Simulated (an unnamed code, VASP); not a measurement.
## PbS2 in VASP and in the unnamed code

File POSCAR:

```
PbS2
1.0
    0.0000000000      3.3652050380      3.3652050380
    3.3652050380      0.0000000000      3.3652050380
    3.3652050380      3.3652050380      0.0000000000
Pb S
1 2
Direct
    0.0000000000      0.0000000000      0.0000000000
    0.2500000000      0.2500000000      0.2500000000
    0.7500000000      0.7500000000      0.7500000000
```

The input INCAR.step1:

```
ALGO = Normal ; EDIFF = 1E-5
ENCUT = 400 ; GGA = PE
GGA_COMPAT = F ; ISIF = 2
ISMEAR = -1 ; LASPH = T
LCHARG = F ; LREAL = F
LWAVE = T ; NBANDS = 20
NELM = 120 ; PREC = Accurate
SIGMA = 0.02
```

Contents of INCAR.step2:

```
AEXX = 0.75 ; ALGO = Normal
EDIFF = 1E-6 ; ENCUT = 400
GGA = PE ; GGA_COMPAT = F
HFSCREEN = 0.2078 ; ISIF = 2
ISMEAR = -1 ; ISTART = 1
LASPH = T ; LCHARG = F
LHFCALC = T ; LREAL = F
LWAVE = F ; NBANDS = 20
NELM = 120 ; PREC = Accurate
PRECFOCK = Normal ; SIGMA = 0.02
```

The input KPOINTS:

```
k-points
0
Gamma
  4 4 4
```

Input for the unnamed code:

```yaml
crystal:
  lattice:
    - [0.0, 3.365205038, 3.365205038]
    - [3.365205038, 0.0, 3.365205038]
    - [3.365205038, 3.365205038, 0.0]
  atoms:
    - { symbol: Pb, position: [0.0, 0.0, 0.0] }
    - { symbol: S, position: [0.25, 0.25, 0.25] }
    - { symbol: S, position: [0.75, 0.75, 0.75] }
kpoints:
  mp_grid: { grid: [4, 4, 4] }
hamiltonian:
  xc:
    exchange: pbe
    correlation: pbe
    exx: { coeff: 0.75, omega: 0.2078 }
scf:
  occupations: { method: fermi_dirac, width: 0.02 }
  n_extra_bands: 4
output:
  forces: true
  stress: true
  eigenvalues: true
```

Alike in both runs: task single point; functional PBE-based screened hybrid with a share of 0.75 of exact exchange and HFSCREEN = 0.2078; k mesh 4 × 4 × 4; occupations fermi-dirac, width 0.02 eV; no spin polarisation.

```csv
,VASP,unnamed code
version,VASP 6.6.1,unnamed code
potentials or method,"VASP PAW PBE potentials, release 64 (Pb_d, S)",plane waves
plane-wave cutoff (eV),400,420
valence electrons in the cell,26,26
```

```tsv
	VASP	unnamed code	unnamed code less VASP
pressure (GPa)	-9.1	-9.0	+0.08
```

VASP's potentials were made for PBE, not for PBE-based screened hybrid. With one functional, cell and mesh, what is left measures potentials, basis and numerics. The unnamed code's warnings: filled band counts differ across k points, stress exchange threshold loose, stress scf threshold loose.

The k mesh is coarse, so the values compare programs but aren't converged. Neither program's run includes spin-orbit coupling.

Run times:

- unnamed code: 11 s of wall time on 4 threads of an Arm Neoverse V2, started by `dft run input.yaml --threads 4 --pin off --max-ram 3686MiB --backend cpu --events-out ev --progress --plain --runs-dir out`.

Each run was timed once on a host shared with other jobs, which can slow it. A time includes anything else that the run computed. The unnamed code was a development build.
